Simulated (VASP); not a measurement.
# TaVN2 (P4/mmm) in VASP: notebook

Runs on TaVN2. Level: PBEsol. Tasks: single point.

Program: VASP 6.6.1. These are calculated values, not measurements. Logs are shortened: lines on timing, memory, paths and dates and some standing lists are left out, and cuts for length are marked.

**1. The cell of the first run**

The structure is tetragonal, space group P4/mmm (No. 123). Conventional cell: a = 3.050 Å, b = 3.050 Å, c = 4.296 Å, α = 90.00°, β = 90.00°, γ = 90.00°. Ta (site symmetry 4/mmm) has 6 N at 2.15 to 2.16 Å within 2.8 Å. V (site symmetry 4/mmm) has 6 N at 2.15 to 2.16 Å within 2.8 Å. Within 2.8 Å of N (site symmetry 4/mmm) lie 2 V at 2.15 Å and 4 Ta at 2.16 Å. N (site symmetry 4/mmm) has 2 Ta at 2.15 Å and 4 V at 2.16 Å within 2.8 Å.

**2. Single point, PBEsol, collinear spin, ferromagnetic start**

Contents of INCAR:

```
SYSTEM = TaVN2
PREC = Accurate
ENCUT = 600
EDIFF = 1E-6
ISMEAR = -1
SIGMA = 0.05
LREAL = .False.
LASPH = .True.
NELM = 200
ALGO = Normal
ISIF = 2
LWAVE = .False.
LCHARG = .False.
ISPIN = 2
MAGMOM = 0 2.5 0 0
LORBIT = 11
NUPDOWN = 2.5
LMAXMIX = 4
GGA = PS
NBANDS = 30
GGA_COMPAT = .False.
```

Contents of KPOINTS:

```
Automatic mesh
0
Gamma
  7 7 5
  0 0 0
```

Contents of POSCAR:

```
TaVN2
1.0
    3.0498670000      0.0000000000      0.0000000000
    0.0000000000      3.0498670000      0.0000000000
    0.0000000000      0.0000000000      4.2960620000
Ta V N
1 1 2
Direct
    0.0000000000      0.0000000000      0.0000000000
    0.5000000000      0.5000000000      0.5000000000
    0.5000000000      0.5000000000      0.0000000000
    0.0000000000      0.0000000000      0.5000000000
```

Potentials or basis: VASP PAW PBE potentials, release 64 (Ta_sv_GW, V_sv, N).

Command:

```
$ cat potpaw_PBE.64/Ta_sv_GW/POTCAR potpaw_PBE.64/V_sv/POTCAR potpaw_PBE.64/N/POTCAR > POTCAR
$ mpirun -np 1 vasp_std > vasp.out
```

OUTCAR:

```text
SYSTEM = TaVN2
   PREC = Accurate
   ENCUT = 600
   EDIFF = 1E-6
   ISMEAR = -1
   LREAL = .False.
   LASPH = .True.
   NELM = 200
   ISIF = 2
   ISPIN = 2
   LORBIT = 11
   NUPDOWN = 2.5
   GGA = PS

 ion  position               nearest neighbor table
   1  0.000  0.000  0.000-   4 2.15   4 2.15   3 2.16   3 2.16   3 2.16   3 2.16   2 3.04   2 3.04
                             2 3.04   2 3.04   2 3.04   2 3.04   2 3.04   2 3.04
   2  0.500  0.500  0.500-   3 2.15   3 2.15   4 2.16   4 2.16   4 2.16   4 2.16   1 3.04   1 3.04
                             1 3.04   1 3.04   1 3.04   1 3.04   1 3.04   1 3.04
   3  0.500  0.500  0.000-   2 2.15   2 2.15   1 2.16   1 2.16   1 2.16   1 2.16
   4  0.000  0.000  0.500-   1 2.15   1 2.15   2 2.16   2 2.16   2 2.16   2 2.16

  LATTYP: Found a simple tetragonal cell.
 ALAT       =     3.0498670000
 C/A-ratio  =     1.4086063425

  Lattice vectors:

 A1 = (   3.0498670000,   0.0000000000,   0.0000000000)
 A2 = (   0.0000000000,   3.0498670000,   0.0000000000)
 A3 = (   0.0000000000,   0.0000000000,   4.2960620000)

Analysis of symmetry for initial positions (statically):
=====================================================================
 Subroutine PRICEL returns:
 Original cell was already a primitive cell.

 Routine SETGRP: Setting up the symmetry group for a
 simple tetragonal supercell.

 Subroutine GETGRP returns: Found 16 space group operations
 (whereof 16 operations were pure point group operations)
 out of a pool of 16 trial point group operations.

The static configuration has the point symmetry D_4h.

Analysis of symmetry for dynamics (positions and initial velocities):
=====================================================================
 Subroutine PRICEL returns:
 Original cell was already a primitive cell.

 Routine SETGRP: Setting up the symmetry group for a
 simple tetragonal supercell.

 Subroutine GETGRP returns: Found 16 space group operations
 (whereof 16 operations were pure point group operations)
 out of a pool of 16 trial point group operations.

The dynamic configuration has the point symmetry D_4h.

Analysis of structural, dynamic, and magnetic symmetry:
=====================================================================
 Subroutine PRICEL returns:
 Original cell was already a primitive cell.

 Routine SETGRP: Setting up the symmetry group for a
 simple tetragonal supercell.

 Subroutine GETGRP returns: Found 16 space group operations
 (whereof 16 operations were pure point group operations)
 out of a pool of 16 trial point group operations.

The overall configuration has the point symmetry D_4h.

 Subroutine INISYM returns: Found 16 space group operations
 (whereof 16 operations are pure point group operations),
 and found     1 'primitive' translations

----------------------------------------------------------------------------------------

                                     Primitive cell

  volume of cell :      39.9606

  direct lattice vectors                    reciprocal lattice vectors
     3.049867000  0.000000000  0.000000000     0.327883150  0.000000000  0.000000000
     0.000000000  3.049867000  0.000000000     0.000000000  0.327883150  0.000000000
     0.000000000  0.000000000  4.296062000     0.000000000  0.000000000  0.232771315

  length of vectors
     3.049867000  3.049867000  4.296062000     0.327883150  0.327883150  0.232771315

  position of ions in fractional coordinates (direct lattice)
     0.000000000  0.000000000  0.000000000
     0.500000000  0.500000000  0.500000000
     0.500000000  0.500000000  0.000000000
     0.000000000  0.000000000  0.500000000

  ion indices of the primitive-cell ions
   primitive index   ion index
                 1           1
                 2           2
                 3           3
                 4           4

----------------------------------------------------------------------------------------

 KPOINTS: Automatic mesh

Automatic generation of k-mesh.
 Grid dimensions read from file:
 generate k-points for:    7    7    5

 Generating k-lattice:

  Cartesian coordinates                     Fractional coordinates (reciprocal lattice)
     0.046840450  0.000000000  0.000000000     0.142857143  0.000000000  0.000000000
     0.000000000  0.046840450  0.000000000     0.000000000  0.142857143  0.000000000
     0.000000000  0.000000000  0.046554263     0.000000000  0.000000000  0.200000000

  Length of vectors
     0.046840450  0.046840450  0.046554263

  Shift w.r.t. Gamma in fractional coordinates (k-lattice)
     0.000000000  0.000000000  0.000000000

 Subroutine IBZKPT returns following result:
 ===========================================

 Found     30 irreducible k-points:

 Following reciprocal coordinates:
            Coordinates               Weight
  0.000000  0.000000  0.000000      1.000000
  0.142857  0.000000  0.000000      4.000000
  0.285714  0.000000  0.000000      4.000000
  0.428571  0.000000  0.000000      4.000000
  0.142857  0.142857  0.000000      4.000000
  0.285714  0.142857  0.000000      8.000000
[... 16 lines left out ...]
  0.285714  0.000000  0.400000      8.000000
  0.428571  0.000000  0.400000      8.000000
 [... further k-points ...]
   k-points           NKPTS =     30   k-points in BZ     NKDIM =     30   number of bands    NBANDS=     30
   number of dos      NEDOS =    301   number of ions     NIONS =      4
   total plane-waves  NPLWV =  20736
   dimension x,y,z NGX =    24 NGY =   24 NGZ =   36
   dimension x,y,z NGXF=    48 NGYF=   48 NGZF=   72
   ions per type =               1   1   2
   NGX,Y,Z   is equivalent  to a cutoff of  13.08, 13.08, 13.93 a.u.
   NGXF,Y,Z  is equivalent  to a cutoff of  26.16, 26.16, 27.86 a.u.
 SYSTEM =  TaVN2
   PREC   = accura    normal or accurate (medium, high low for compatibility)
   ISTART =      0    job   : 0-new  1-cont  2-samecut
   ICHARG =      2    charge: 1-file 2-atom 10-const
   ISPIN  =      2    spin polarized calculation?
   LNONCOLLINEAR =      F non collinear calculations
   LSORBIT =      F    spin-orbit coupling
   LASPH  =      T    aspherical Exc in radial PAW
   ENCUT  =  600.0 eV  44.10 Ry    6.64 a.u.   6.09  6.09  8.58*2*pi/ulx,y,z
   NELM   =    200;   NELMIN=  2; NELMDL= -5     # of ELM steps
   EDIFF  = 0.1E-05   stopping-criterion for ELM
   LREAL  =      F    real-space projection
   EDIFFG = 0.1E-04   stopping-criterion for IOM
   NSW    =      0    number of steps for IOM
   IBRION =     -1    ionic relax: 0-MD 1-quasi-New 2-CG
   NFREE  =      0    steps in history (QN), initial steepest desc. (CG)
   ISIF   =      2    stress and relaxation
   ISYM   =      2    0-nonsym 1-usesym 2-fastsym
   POTIM  = 0.5000    time-step for ionic-motion
   TEBEG  =    0.0;   TEEND  =   0.0 temperature during run
   PSTRESS=    0.0 pullay stress
   NELECT =      36.0000    total number of electrons
   NUPDOWN=       2.5000    fix difference up-down
   EMIN   =  10.00;   EMAX   =-10.00  energy-range for DOS
   EFERMI =   0.00;   METHOD = LEGACY
   ISMEAR =    -1;   SIGMA  =   0.05  broadening in eV -4-tet -1-fermi 0-gaus
   EFERMI_NEDOS =   21; number of points for ismear=-14 and -15
   IALGO  =     38    algorithm
   IMIX   =      4    mixing-type and parameters
     AMIX     =   0.40;   BMIX     =  1.00
     AMIX_MAG =   1.60;   BMIX_MAG =  1.00
  volume/ion in A,a.u.               =       9.99        67.42
  Fermi-wavevector in a.u.,A,eV,Ry     =   1.581120  2.987884 34.013763  2.499941
  Thomas-Fermi vector in A             =   2.681244
   LORBIT       =     11    0 simple, 1 ext, 2 COOP (PROOUT), +10 PAW based schemes
   GGA     = PS    functional components
   LHFCALC =     F    Hartree Fock is set to
   AEXX    =    0.0000 exact exchange contribution
   IVDW    =     0    specifies the selected vdW correction
   LEPSILON=     F    determine dielectric tensor
   LRPA    =     F    only Hartree local field effects (RPA)
 spin polarized calculation
  energy-cutoff  :      600.00
  volume of cell :       39.96
 maximum number of plane-waves:      1349
   NGX = 13   NGY = 13   NGZ = 17

 number of electron      35.9999989 magnetization       2.4999997

 Free energy of the ion-electron system (eV)
  ---------------------------------------------------
  ext. energy  EPLUGINS =         0.00000000
  ---------------------------------------------------
  free energy    TOTEN  =       -46.01134478 eV

  energy without entropy =      -45.99376199  energy(sigma->0) =      -46.00255338

 E-fermi :  11.6729     XC(G=0): -13.6528

 val. band max:       12.6094943513   @ k =   0.2857   0.1429   0.2000
 cond. band min:      11.6741591288   @ k =   0.2857   0.0000   0.2000
 fundamental gap:     -0.9353352226
 Fermi energy:        12.6347688053

 spin component 1

 k-point     1 :       0.0000    0.0000    0.0000
  band No.  band energies     occupation
      1     -57.2441      1.00000
      2     -52.8417      1.00000
      3     -26.8814      1.00000
      4     -26.7923      1.00000
      5     -26.7923      1.00000
      6     -23.7892      1.00000
[... 781 lines left out ...]
     29      23.8457      0.00000
     30      24.4776      0.00000

 [... further k-points ...]

 spin component 2

 k-point     1 :       0.0000    0.0000    0.0000
  band No.  band energies     occupation
      1     -57.1444      1.00000
      2     -50.9816      1.00000
      3     -25.0766      1.00000
      4     -24.9582      1.00000
      5     -24.9582      1.00000
      6     -23.6583      1.00000
[... 781 lines left out ...]
     29      24.2729      0.00000
     30      25.0828      0.00000

 [... further k-points ...]
[... 5 lines left out ...]
  --------------------------------------------------------------------------------------
  -------------------------------------------------------------------------------------
  Total       -0.4226602     -0.4226602     -1.8411083      0.0000000      0.0000000      0.0000000
  in kB      -16.9460942    -16.9460942    -73.8171999      0.0000000      0.0000000      0.0000000
  external PRESSURE =     -35.9031295 kB  Pullay stress =       0.0000000 kB

 VOLUME and BASIS-vectors are now :
 -----------------------------------------------------------------------------
  energy-cutoff  :      600.00
  volume of cell :       39.96
      direct lattice vectors                 reciprocal lattice vectors
     3.049867000  0.000000000  0.000000000     0.327883150  0.000000000  0.000000000
     0.000000000  3.049867000  0.000000000     0.000000000  0.327883150  0.000000000
     0.000000000  0.000000000  4.296062000     0.000000000  0.000000000  0.232771315

 POSITION                                       TOTAL-FORCE (eV/Angst)
 -----------------------------------------------------------------------------------
      0.00000      0.00000      0.00000         0.000000      0.000000      0.000000
      1.52493      1.52493      2.14803         0.000000      0.000000      0.000000
      1.52493      1.52493      0.00000         0.000000      0.000000      0.000000
      0.00000      0.00000      2.14803         0.000000      0.000000      0.000000
 -----------------------------------------------------------------------------------
    total drift:                                0.000000      0.000000     -0.000000

  FREE ENERGIE OF THE ION-ELECTRON SYSTEM (eV)
  ---------------------------------------------------
  free  energy   TOTEN  =       -46.0113447819 eV

  energy  without entropy=      -45.9937619874  energy(sigma->0) =      -46.00255338

 total charge

# of ion       s       p       d       f       tot
--------------------------------------------------
    1        3.237   6.065   2.333   0.149  11.784
    2        2.200   6.211   3.191   0.000  11.602
    3        1.224   2.527   0.000   0.000   3.751
    4        1.224   2.488   0.000   0.000   3.712
--------------------------------------------------
tot          7.885  17.291   5.524   0.149  30.849

 magnetization (x)

# of ion       s       p       d       f       tot
--------------------------------------------------
    1        0.035  -0.001   0.211   0.019   0.264
    2        0.013   0.012   1.859   0.000   1.884
    3        0.002   0.049   0.000   0.000   0.051
    4        0.000   0.049   0.000   0.000   0.049
--------------------------------------------------
tot          0.051   0.109   2.070   0.019   2.247
```

It took 31 s on 1 thread of Intel Xeon 6975P-C (Granite Rapids), shared host; peak memory 0.22 GiB.

What came out:

```
Free energy                                           : -46.0113 eV
Pressure                                              : -3.6 GPa
Net moment                                            : 2.50 μB per cell
Site moments                                          : Ta +0.26; V +1.88; N +0.05 μB
Valence electrons inside the program's atomic spheres : Ta 11.78; V 11.60; N 3.75, 3.71
```

Caveat: the PAW data sets were made with another functional, which shifts forces and pressure a little; spin-orbit coupling is left out, which moves the levels of the heavy elements; the total moment is fixed, so each spin has its own Fermi level.

**3. Single point, PBEsol**

Contents of INCAR:

```
SYSTEM = TaVN2
ALGO = Normal
EDIFF = 1E-6
ENCUT = 520
GGA = PS
ISIF = 2
ISMEAR = -1
LASPH = .TRUE.
LCHARG = .FALSE.
LREAL = .FALSE.
LWAVE = .FALSE.
NBANDS = 25
NELM = 60
PREC = Accurate
SIGMA = 0.05
```

Contents of KPOINTS:

```
k-points
0
G
  9 9 6
  0 0 0
```

POSCAR is that of step 2.

Potentials or basis: VASP PAW PBE potentials, release 64 (Ta_pv, V_sv, N).

Command:

```
$ cat potpaw_PBE.64/Ta_pv/POTCAR potpaw_PBE.64/V_sv/POTCAR potpaw_PBE.64/N/POTCAR > POTCAR
$ mpirun -np 1 vasp_std > vasp.out
```

Run time: 40 s. Hardware: 1 thread of Intel Xeon Platinum 8259CL at 2.50GHz (Skylake/Cascade Lake), shared host; peak memory 0.19 GiB.

It converged, with:

```
Free energy            : -43.7722 eV
Pressure               : -11.8 GPa
Band gap on the k mesh : zero (band 17 reaches 10.62 eV, above the bottom of band 18 at 8.45 eV)
```

Stress tensor (GPa, compression positive):
```
-10.98   0.00   0.00
  0.00 -10.98   0.00
  0.00   0.00 -13.53
```

Levels at points of the mesh, in eV from the Fermi level:
```
           k point  band 15  band 16  band 17  band 18  band 19  band 20
(0.00, 0.00, 0.00)    -2.84    -2.83    -1.55    -1.55    -1.48    -0.26
(0.00, 0.00, 0.50)    -4.10    -3.99    -2.49    -0.01     0.61     0.61
```

Caveat: the PAW data sets were made with another functional, which shifts forces and pressure a little; spin-orbit coupling is left out, which moves the levels of the heavy elements; the run has no spin polarisation. With open d or f shells a metallic result of PBEsol can be an artefact of self-interaction; +U or a hybrid may open a gap.
